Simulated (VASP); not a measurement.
Write the native input for VASP 6.6.1 that does the following.

```yaml
Task: relaxation of cell and atoms
Functional: PBE
Potentials_or_basis: VASP PAW PBE potentials, release 64 (Sb)
Cutoff: 600 eV
k_mesh: 15 × 15 × 15
Occupations: fermi-dirac, width 0.08 eV
Spin: no spin polarisation
Target_pressure: 49 GPa
Dipole_correction: no
Further_INCAR_settings: ALGO = Normal; EDIFF = 1e-06; IBRION = 2; EDIFFG = -0.005; NSW = 60; ISIF = 3
```

The structure of Sb lies in POSCAR:

```
Sb
1.0
   -2.6015359925      2.6015359925      1.4308447959
    2.6015359925     -2.6015359925      1.4308447959
    2.6015359925      2.6015359925     -1.4308447959
Sb
2
Direct
   -0.3750000000     -0.1250000000     -0.2500000000
    0.3750000000      0.1250000000      0.2500000000
```

One way to write it, as run:

INCAR

```
SYSTEM = Sb
PREC = Accurate
ENCUT = 600
EDIFF = 1E-6
ISMEAR = -1
SIGMA = 0.08
LREAL = .False.
LASPH = .True.
NELM = 80
ALGO = Normal
ISIF = 3
LWAVE = .False.
LCHARG = .False.
GGA = PE
IBRION = 2
NSW = 60
EDIFFG = -0.005
PSTRESS = 490.0
```

KPOINTS

```
regular mesh
0
Gamma
  15 15 15
  0 0 0
```

Potentials or basis: VASP PAW PBE potentials, release 64 (Sb).

Launch:

```sh
$ cat potpaw_PBE.64/Sb/POTCAR > POTCAR
$ mpirun -np 1 vasp_std > vasp.out
```

It gave:

```json
{"Relaxed volume": "20.35 Å³/atom", "Relaxed cell": "a = 4.045 Å, b = 4.045 Å, c = 4.045 Å, α = 97.05°, β = 97.05°, γ = 138.97°", "Space group after relaxing (to 0.1 Å)": "I4_1/amd (No. 141)", "Energy change on relaxing (the run minimises the enthalpy)": "-353.9 meV/atom", "Ionic steps": "14", "Pressure after relaxing": "49.0 GPa", "Band gap on the k mesh": "zero (bands 5 and 6 overlap by 7.70 eV)"}
```

Caveat: the cell is relaxed towards a set pressure, so the run minimises the enthalpy, not the energy; spin-orbit coupling is left out, which moves the levels of the heavy elements.

Run time: 4.8 min on 1 thread of Intel(R) Xeon(R) Platinum 8488C (Sapphire Rapids), with other jobs on the host, peak memory 0.27 GiB.
